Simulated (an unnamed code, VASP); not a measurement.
**Y: VASP beside the unnamed code**

File INCAR:

```
SYSTEM = Y
  PREC = Accurate
  ENCUT = 520
  EDIFF = 1E-6
  ISMEAR = -1
  SIGMA = 0.08
  LREAL = .FALSE.
  LASPH = .TRUE.
  NELM = 60
  ALGO = Normal
  ISIF = 2
  LWAVE = .FALSE.
  LCHARG = .TRUE.
  GGA = PE
  LELF = .TRUE.
  LVHAR = .TRUE.
  NBANDS = 30
```

File KPOINTS:

```
regular mesh
0
G
  10 10 3
  0 0 0
```

POSCAR

```
Y
1.0
    2.6559989219      0.0000000000      0.0000000000
   -1.3279994609      2.3001625388      0.0000000000
    0.0000000000      0.0000000000      8.5239514257
Y
4
Direct
    0.0000000000      0.0000000000      0.0000000000
    0.0000000000      0.0000000000      0.5000000000
    0.3333333333      0.6666666667      0.2500000000
    0.6666666667      0.3333333333      0.7500000000
```

Input for the unnamed code:

```yaml
crystal:
  lattice:
    - [2.6559989219, 0.0, 0.0]
    - [-1.3279994609, 2.3001625388, 0.0]
    - [0.0, 0.0, 8.5239514257]
  atoms:
    - { symbol: "Y", position: [0.0, 0.0, 0.0] }
    - { symbol: "Y", position: [0.0, 0.0, 0.5] }
    - { symbol: "Y", position: [0.3333333333, 0.6666666667, 0.25] }
    - { symbol: "Y", position: [0.6666666667, 0.3333333333, 0.75] }
kpoints:
  mp_grid: { grid: [10, 10, 3] }
scf:
  occupations: { method: fermi_dirac, width: 0.08 }
hamiltonian:
  xc: pbe
  pseudopotentials: { kind: all_electron, datasets: crystal }
output:
  forces: true
  stress: true
  eigenvalues: true
```

Change from the starting cell: volume scaled by 0.4, crystal datasets.

Alike in both runs: task single point; functional PBE; k mesh 10 × 10 × 3; occupations fermi-dirac, width 0.08 eV; no spin polarisation.

```csv
,VASP,unnamed code
version,VASP 6.6.1,unnamed code
potentials or method,"VASP PAW PBE potentials, release 64 (Y_sv), cutoff 520 eV","all-electron PAW with datasets made for the crystal, scalar-relativistic"
```

|  | VASP | unnamed code | unnamed code less VASP |
| --- | --- | --- | --- |
| pressure (GPa) | 147.3 | 146.3 | -1.03 |
| traceless stress, the component that is largest in VASP (GPa) | 0.87 | 0.17 | -0.699 |

Both programs put the cell under a high pressure, so it lies far from rest at this level. The unnamed code ran all-electron here, and VASP with PAW potentials.

Noted on VASP's run: the cell as given lies far from equilibrium.

Run times:

- unnamed code: 8.3 s of wall time on 1 thread of an Arm Neoverse V2, started by `dft run input.yaml --threads 1 --pin off --max-ram 3072MiB --backend cpu --events-out ev --progress --plain --runs-dir out`.

Each run was timed once on a shared host, so it is rough. A run may also have computed things that aren't shown. The unnamed code was a development build.
